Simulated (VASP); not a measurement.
Set up this calculation in VASP 6.6.1, as the native input.

* Task: single point
* Functional: PBE
* Potentials or basis: VASP PAW PBE potentials, release 64 (Ba_sv, Ti_sv, O)
* Cutoff: 520 eV
* k mesh: 8 × 8 × 8
* Occupations: gaussian, width 0.02 eV
* Spin: no spin polarisation
* Hubbard terms: Ti d U = 4.0 eV
* Dipole correction: no
* Further INCAR settings: ALGO = Normal; EDIFF = 1e-06; NBANDS = 28

The structure of BaTiO3 lies in POSCAR:

```
BaTiO3
1.0
    3.9955607694      0.0000000000      0.0000000000
    0.0000000000      3.9955607694      0.0000000000
    0.0000000000      0.0000000000      4.0343644345
Ba Ti O
1 1 3
Direct
    0.0000000000      0.0000000000      0.0021538982
    0.5000000000      0.5000000000      0.4920583609
    0.5000000000      0.5000000000      0.0208814649
    0.5000000000      0.0000000000      0.5139531381
    0.0000000000      0.5000000000      0.5139531381
```

One way to write it, as run:

INCAR

```
ALGO = Normal
EDIFF = 1E-6
ENCUT = 520
GGA = PE
ISIF = 2
ISMEAR = 0
LASPH = T
LCHARG = F
LDAU = T
LDAUJ = 0 0 0
LDAUL = -1 2 -1
LDAUPRINT = 1
LDAUTYPE = 2
LDAUU = 0 4 0
LMAXMIX = 4
LREAL = F
LWAVE = F
NBANDS = 28
NELM = 150
PREC = Accurate
SIGMA = 0.02
```

KPOINTS

```
k-points
0
Gamma
  8 8 8
```

Potentials or basis: VASP PAW PBE potentials, release 64 (Ba_sv, Ti_sv, O).

Command:

```console
$ cat potpaw_PBE.64/Ba_sv/POTCAR potpaw_PBE.64/Ti_sv/POTCAR potpaw_PBE.64/O/POTCAR > POTCAR
$ mpirun -np 1 vasp_std > vasp.out
```

Results of the run:

```
Pressure               : 7.1 GPa
Largest force          : 0.366 eV/Å
Band gap on the k mesh : 2.24 eV (least direct gap 2.55 eV)
```

Caveat: the cell stands under pressure; spin-orbit coupling is left out, which moves the levels of the heavy elements.

Wall time 54 s on 1 thread of Intel(R) Xeon(R) 6975P-C (Granite Rapids), with other jobs on the host, peak memory 0.26 GiB.
